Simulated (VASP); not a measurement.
# Al2O3 (R3m) in VASP: a series of runs, part 2 of 2

VASP 6.6.1. Earlier steps stand in the parts before.

## Step 3: Single point, PBEsol

This run uses another cell than the first one, of 8.95 Å³/atom.

File INCAR:

```
SYSTEM = Al2O3
PREC     = Accurate       ! precision mode
ENCUT    = 600            ! plane-wave cutoff, eV
EDIFF    = 1E-6           ! SCF threshold, eV
ISMEAR   = 0              ! smearing method
SIGMA    = 0.05           ! smearing width, eV
LREAL    = .FALSE.        ! projectors in reciprocal space
LASPH    = .TRUE.         ! aspherical terms in the spheres
NELM     = 120            ! most SCF steps
ALGO     = Normal         ! electronic algorithm
ISIF     = 2              ! what is computed and relaxed
LWAVE    = .FALSE.        ! write WAVECAR
LCHARG   = .FALSE.        ! write CHGCAR
GGA      = PS             ! functional
NBANDS   = 20             ! bands
GGA_COMPAT= .FALSE.
```

File KPOINTS:

```
regular mesh
0
G
  9 9 9
  0 0 0
```

File POSCAR:

```
Al2O3
1.0
    1.4815000000      0.8553444238      5.8890000000
   -1.4815000000      0.8553444238      5.8890000000
    0.0000000000     -1.7106888476      5.8890000000
Al O
2 3
Direct
    0.8070662345      0.8070662345      0.8070662345
    0.3067220637      0.3067220637      0.3067220637
    0.9717869623      0.9717869623      0.9717869623
    0.4178883852      0.4178883852      0.4178883852
    0.1935353343      0.1935353343      0.1935353343
```

Potentials or basis: VASP PAW PBE potentials, release 64 (Al, O).

On the command line:

```bash
$ cat potpaw_PBE.64/Al/POTCAR potpaw_PBE.64/O/POTCAR > POTCAR
$ mpirun -np 1 vasp_std > vasp.out
```

OUTCAR:

```text
SYSTEM = Al2O3
   PREC = Accurate
   ENCUT = 600
   EDIFF = 1E-6
   ISMEAR = 0
   LREAL = .FALSE.
   LASPH = .TRUE.
   NELM = 120
   ISIF = 2
   GGA = PS

 ion  position               nearest neighbor table
   1  0.807  0.807  0.807-   5 1.95   5 1.95   5 1.95   4 1.97   4 1.97   4 1.97
   2  0.307  0.307  0.307-   3 1.71   3 1.71   3 1.71   4 1.96   5 2.00
   3  0.972  0.972  0.972-   2 1.71   2 1.71   2 1.71
   4  0.418  0.418  0.418-   2 1.96   1 1.97   1 1.97   1 1.97
   5  0.194  0.194  0.194-   1 1.95   1 1.95   1 1.95   2 2.00

  LATTYP: Found a trigonal (rhomboedric) cell.
 ALAT       =     6.1324364924
 COS(alpha) =     0.8832741114

  Lattice vectors:

 A1 = (   1.4815000000,   0.8553444238,   5.8890000000)
 A2 = (  -1.4815000000,   0.8553444238,   5.8890000000)
 A3 = (   0.0000000000,  -1.7106888476,   5.8890000000)

Analysis of symmetry for initial positions (statically):
=====================================================================
 Subroutine PRICEL returns:
 Original cell was already a primitive cell.

 Routine SETGRP: Setting up the symmetry group for a
 trigonal (rhombohedral) supercell.

 Subroutine GETGRP returns: Found  6 space group operations
 (whereof  6 operations were pure point group operations)
 out of a pool of 12 trial point group operations.

The static configuration has the point symmetry C_3v.

Analysis of symmetry for dynamics (positions and initial velocities):
=====================================================================
 Subroutine PRICEL returns:
 Original cell was already a primitive cell.

 Routine SETGRP: Setting up the symmetry group for a
 trigonal (rhombohedral) supercell.

 Subroutine GETGRP returns: Found  6 space group operations
 (whereof  6 operations were pure point group operations)
 out of a pool of 12 trial point group operations.

The dynamic configuration has the point symmetry C_3v.

 Subroutine INISYM returns: Found  6 space group operations
 (whereof  6 operations are pure point group operations),
 and found     1 'primitive' translations

----------------------------------------------------------------------------------------

                                     Primitive cell

  volume of cell :      44.7750

  direct lattice vectors                    reciprocal lattice vectors
     1.481500000  0.855344424  5.889000000     0.337495781  0.194853280  0.056602706
    -1.481500000  0.855344424  5.889000000    -0.337495781  0.194853280  0.056602706
     0.000000000 -1.710688848  5.889000000     0.000000000 -0.389706560  0.056602706

  length of vectors
     6.132436492  6.132436492  6.132436492     0.393795720  0.393795720  0.393795720

  position of ions in fractional coordinates (direct lattice)
     0.807066234  0.807066234  0.807066234
     0.306722064  0.306722064  0.306722064
     0.971786962  0.971786962  0.971786962
     0.417888385  0.417888385  0.417888385
     0.193535334  0.193535334  0.193535334

  ion indices of the primitive-cell ions
   primitive index   ion index
                 1           1
                 2           2
                 3           3
                 4           4
                 5           5

[... 25 lines left out ...]

 Following reciprocal coordinates:
            Coordinates               Weight
  0.000000  0.000000  0.000000      1.000000
  0.111111 -0.000000  0.000000      6.000000
  0.222222 -0.000000 -0.000000      6.000000
  0.333333 -0.000000  0.000000      6.000000
  0.444444 -0.000000 -0.000000      6.000000
  0.111111  0.111111  0.000000      6.000000
[... 16 lines left out ...]
 -0.333333  0.333333  0.000000      6.000000
  0.444444  0.444444  0.000000      6.000000
 [... further k-points ...]
   k-points           NKPTS =     85   k-points in BZ     NKDIM =     85   number of bands    NBANDS=     20
   number of dos      NEDOS =    301   number of ions     NIONS =      5
   total plane-waves  NPLWV = 125000
   dimension x,y,z NGX =    50 NGY =   50 NGZ =   50
   dimension x,y,z NGXF=   100 NGYF=  100 NGZF=  100
   ions per type =               2   3
   NGX,Y,Z   is equivalent  to a cutoff of  13.55, 13.55, 13.55 a.u.
   NGXF,Y,Z  is equivalent  to a cutoff of  27.11, 27.11, 27.11 a.u.
 SYSTEM =  Al2O3
   PREC   = accura    normal or accurate (medium, high low for compatibility)
   ISTART =      0    job   : 0-new  1-cont  2-samecut
   ICHARG =      2    charge: 1-file 2-atom 10-const
   ISPIN  =      1    spin polarized calculation?
   LNONCOLLINEAR =      F non collinear calculations
   LSORBIT =      F    spin-orbit coupling
   LASPH  =      T    aspherical Exc in radial PAW
   ENCUT  =  600.0 eV  44.10 Ry    6.64 a.u.  12.25 12.25 12.25*2*pi/ulx,y,z
   NELM   =    120;   NELMIN=  2; NELMDL= -5     # of ELM steps
   EDIFF  = 0.1E-05   stopping-criterion for ELM
   LREAL  =      F    real-space projection
   EDIFFG = 0.1E-04   stopping-criterion for IOM
   NSW    =      0    number of steps for IOM
   IBRION =     -1    ionic relax: 0-MD 1-quasi-New 2-CG
   NFREE  =      0    steps in history (QN), initial steepest desc. (CG)
   ISIF   =      2    stress and relaxation
   ISYM   =      2    0-nonsym 1-usesym 2-fastsym
   POTIM  = 0.5000    time-step for ionic-motion
   TEBEG  =    0.0;   TEEND  =   0.0 temperature during run
   PSTRESS=    0.0 pullay stress
   NELECT =      24.0000    total number of electrons
   NUPDOWN=      -1.0000    fix difference up-down
   EMIN   =  10.00;   EMAX   =-10.00  energy-range for DOS
   EFERMI =   0.00;   METHOD = LEGACY
   ISMEAR =     0;   SIGMA  =   0.05  broadening in eV -4-tet -1-fermi 0-gaus
   EFERMI_NEDOS =   21; number of points for ismear=-14 and -15
   IALGO  =     38    algorithm
   IMIX   =      4    mixing-type and parameters
     AMIX     =   0.40;   BMIX     =  1.00
     AMIX_MAG =   1.60;   BMIX_MAG =  1.00
  volume/ion in A,a.u.               =       8.95        60.43
  Fermi-wavevector in a.u.,A,eV,Ry     =   1.329842  2.513037 24.061632  1.768480
  Thomas-Fermi vector in A             =   2.458974
   LORBIT       =      0    0 simple, 1 ext, 2 COOP (PROOUT), +10 PAW based schemes
   GGA     = PS    functional components
   LHFCALC =     F    Hartree Fock is set to
   AEXX    =    0.0000 exact exchange contribution
   IVDW    =     0    specifies the selected vdW correction
   LEPSILON=     F    determine dielectric tensor
   LRPA    =     F    only Hartree local field effects (RPA)
 non-spin polarized calculation
 Gauss-broadening in eV      SIGMA  =   0.05
  energy-cutoff  :      600.00
  volume of cell :       44.77
 maximum number of plane-waves:      1509
 NGX is ok and might be reduce to    50
   NGX = 25   NGY = 25   NGZ = 25

 number of electron      23.9999998 magnetization

 Free energy of the ion-electron system (eV)
  ---------------------------------------------------
  ext. energy  EPLUGINS =         0.00000000
  ---------------------------------------------------
  free energy    TOTEN  =       -38.73335602 eV

  energy without entropy =      -38.73335602  energy(sigma->0) =      -38.73335602

 E-fermi :   6.4181     XC(G=0): -11.6326

 val. band max:        6.2217336034   @ k =   0.0000   0.0000   0.0000
 cond. band min:      10.5672791333   @ k =   0.0000   0.0000   0.0000
 fundamental gap:      4.3455455299
 Fermi energy:         6.4180544335

 k-point     1 :       0.0000    0.0000    0.0000
  band No.  band energies     occupation
      1     -13.7558      2.00000
      2     -11.8938      2.00000
      3     -10.5786      2.00000
      4       1.1928      2.00000
      5       1.5188      2.00000
      6       2.0995      2.00000
[... 541 lines left out ...]
     19      19.6990      0.00000
     20      21.6434      0.00000

 [... further k-points ...]

------------------------ aborting loop because EDIFF is reached ----------------------------------------

  FORCE on cell =-STRESS in cart. coord.  units (eV):
  Direction    XX          YY          ZZ          XY          YZ          ZX
  --------------------------------------------------------------------------------------
  -------------------------------------------------------------------------------------
  Total        2.7645644      2.7645644     -1.3787133      0.0000000      0.0000000      0.0000000
  in kB       98.9240316     98.9240316    -49.3343084      0.0000000      0.0000000      0.0000000
  external PRESSURE =      49.5045849 kB  Pullay stress =       0.0000000 kB

 VOLUME and BASIS-vectors are now :
 -----------------------------------------------------------------------------
  energy-cutoff  :      600.00
  volume of cell :       44.77
      direct lattice vectors                 reciprocal lattice vectors
     1.481500000  0.855344424  5.889000000     0.337495781  0.194853280  0.056602706
    -1.481500000  0.855344424  5.889000000    -0.337495781  0.194853280  0.056602706
     0.000000000 -1.710688848  5.889000000     0.000000000 -0.389706560  0.056602706

 POSITION                                       TOTAL-FORCE (eV/Angst)
 -----------------------------------------------------------------------------------
      0.00000      0.00000     14.25844         0.000000      0.000000     -0.129063
      0.00000      0.00000      5.41886         0.000000      0.000000      0.096477
      0.00000      0.00000     17.16856         0.000000      0.000000      0.000662
      0.00000      0.00000      7.38283         0.000000      0.000000     -0.152064
      0.00000      0.00000      3.41919         0.000000      0.000000      0.183988
 -----------------------------------------------------------------------------------
    total drift:                               -0.000000     -0.000000     -0.000356

  FREE ENERGIE OF THE ION-ELECTRON SYSTEM (eV)
  ---------------------------------------------------
  free  energy   TOTEN  =       -38.7333560168 eV

  energy  without entropy=      -38.7333560168  energy(sigma->0) =      -38.73335602
```

It took 7.5 min on 1 thread of Intel Xeon 8259CL, shared host; peak memory 0.36 GiB.

What came out:

* Free energy: -38.7334 eV
* Pressure: 5.0 GPa
* Largest force: 0.184 eV/Å
* Band gap on the k mesh: 4.35 eV

Forces in eV/Å, atoms in the order of the input:
```
Al   0.000  0.000 -0.129
Al   0.000  0.000  0.096
O    0.000  0.000  0.001
O    0.000  0.000 -0.152
O    0.000  0.000  0.184
```

Stress tensor (GPa, compression positive):
```
 9.89  0.00  0.00
 0.00  9.89  0.00
 0.00  0.00 -4.93
```

Caveat: the cell stands under pressure; the PAW data sets were made with another functional, which shifts forces and pressure a little; an odd mesh through Γ misses points on the zone boundary, where band edges can lie.

## Step 4: Single point, PBEsol

This run uses another cell than the first one, of 9.04 Å³/atom.

File INCAR:

```
PREC = Accurate
ENCUT = 600
EDIFF = 1E-6
ISMEAR = 0
SIGMA = 0.05
LREAL = F
LASPH = T
NELM = 120
ALGO = Normal
ISIF = 2
LWAVE = F
LCHARG = F
GGA = PS
NBANDS = 20
GGA_COMPAT = F
```

File KPOINTS:

```
regular mesh
0
Gamma
  9 9 9
```

Changes to POSCAR since step 3:

```diff
@@ -2,5 +2,5 @@
 1.0
-    1.4815000000      0.8553444238      5.8890000000
-   -1.4815000000      0.8553444238      5.8890000000
-    0.0000000000     -1.7106888476      5.8890000000
+    1.5342500000      0.8857996505      5.5425666667
+   -1.5342500000      0.8857996505      5.5425666667
+    0.0000000000     -1.7715993010      5.5425666667
 Al O
```

On the command line:

```bash
$ cat potpaw_PBE.64/Al/POTCAR potpaw_PBE.64/O/POTCAR > POTCAR
$ mpirun -np 1 vasp_std > vasp.out
```

Wall time 5.6 min (1 thread of Intel Xeon 8259CL, shared host); peak memory 0.33 GiB.

The run converged. Its results:

| Property | Result |
| --- | --- |
| Free energy | -38.6909 eV |
| Pressure | 0.5 GPa |
| Largest force | 0.393 eV/Å |
| Band gap on the k mesh | 3.90 eV |

Forces on the atoms (eV/Å):
```
Al   0.000  0.000  0.242
Al   0.000  0.000 -0.195
O    0.000  0.000 -0.040
O    0.000  0.000  0.386
O    0.000  0.000 -0.393
```

Stress tensor (GPa, compression positive):
```
-5.95  0.00  0.00
 0.00 -5.95  0.00
 0.00  0.00 13.45
```

Levels at points of the mesh, in eV from the valence-band top:
| k point | band 8 | band 9 | band 10 | band 11 | band 12 | band 13 | band 14 | band 15 | band 16 | band 17 |
| --- | --- | --- | --- | --- | --- | --- | --- | --- | --- | --- |
| (0.00, 0.00, 0.00) | -2.30 | -2.30 | -1.30 | -1.30 | 0.00 | 3.90 | 7.33 | 7.65 | 11.89 | 11.89 |

Caveat: the PAW data sets were made with another functional, which shifts forces and pressure a little; an odd mesh through Γ misses points on the zone boundary, where band edges can lie.

## Step 5: Single point, PBEsol

This run uses another cell than the first one, of 9.15 Å³/atom.

File INCAR:

```
SYSTEM = Al2O3
ALGO = Normal ; EDIFF = 1E-6
ENCUT = 600 ; GGA = PS
GGA_COMPAT = .False. ; ISIF = 2
ISMEAR = 0 ; LASPH = .True.
LCHARG = .False. ; LREAL = .False.
LWAVE = .False. ; NBANDS = 20
NELM = 120 ; PREC = Accurate
SIGMA = 0.05
```

File KPOINTS:

```
k-points
0
Gamma
  9 9 9
  0 0 0
```

Changes to POSCAR since step 4:

```diff
@@ -2,5 +2,5 @@
 1.0
-    1.5342500000      0.8857996505      5.5425666667
-   -1.5342500000      0.8857996505      5.5425666667
-    0.0000000000     -1.7715993010      5.5425666667
+    1.4551000000      0.8401023767      6.2354000000
+   -1.4551000000      0.8401023767      6.2354000000
+    0.0000000000     -1.6802047534      6.2354000000
 Al O
```

On the command line:

```bash
$ cat potpaw_PBE.64/Al/POTCAR potpaw_PBE.64/O/POTCAR > POTCAR
$ mpirun -np 1 vasp_std > vasp.out
```

Wall time 11 min (1 thread of Intel Xeon 8259CL, shared host); peak memory 0.4 GiB.

The run converged. Its results:

| Property | Result |
| --- | --- |
| Free energy | -38.3611 eV |
| Pressure | 4.4 GPa |
| Largest force | 0.302 eV/Å |
| Band gap on the k mesh | 4.31 eV |

Forces on the atoms (eV/Å):
```
Al   0.000  0.000 -0.302
Al   0.000  0.000  0.274
O    0.000  0.000 -0.026
O    0.000  0.000 -0.043
O    0.000  0.000  0.097
```

Stress tensor (GPa, compression positive):
```
 18.36   0.00   0.00
  0.00  18.36   0.00
  0.00   0.00 -23.54
```

Levels at points of the mesh, in eV from the valence-band top:
| k point | band 8 | band 9 | band 10 | band 11 | band 12 | band 13 | band 14 | band 15 | band 16 | band 17 |
| --- | --- | --- | --- | --- | --- | --- | --- | --- | --- | --- |
| (0.00, 0.00, 0.00) | -0.98 | -0.98 | -0.22 | -0.22 | 0.00 | 4.31 | 7.88 | 8.35 | 12.41 | 12.98 |

Caveat: the cell stands under pressure; the PAW data sets were made with another functional, which shifts forces and pressure a little; an odd mesh through Γ misses points on the zone boundary, where band edges can lie.

## Step 6: The runs side by side

| cell | gap on the mesh (eV) | pressure (GPa) | largest force (eV/Å) |
| --- | --- | --- | --- |
| a = 6.346 Å, angles 26.5°, 5 atoms | 4.46 | 7.6 | 0.28 |
| a = 6.132 Å, angles 28.0°, 5 atoms | 4.35 | 5.0 | 0.18 |
| a = 5.819 Å, angles 30.6°, 5 atoms | 3.90 | 0.5 | 0.39 |
| a = 6.458 Å, angles 26.0°, 5 atoms | 4.31 | 4.4 | 0.30 |

Alike in all rows: task single point; level PBEsol; potentials or basis VASP PAW PBE potentials, release 64 (Al, O); no spin polarisation; k mesh 9 × 9 × 9; cutoff (eV) 600; smearing gaussian 0.05 eV.

Caveats: the PAW data sets were made with another functional, which shifts forces and pressure a little; an odd mesh through Γ misses points on the zone boundary, where band edges can lie; the cell stands under pressure (at least some runs).

Total energies depend on the potentials used, so only differences within one code and one set of settings carry meaning.
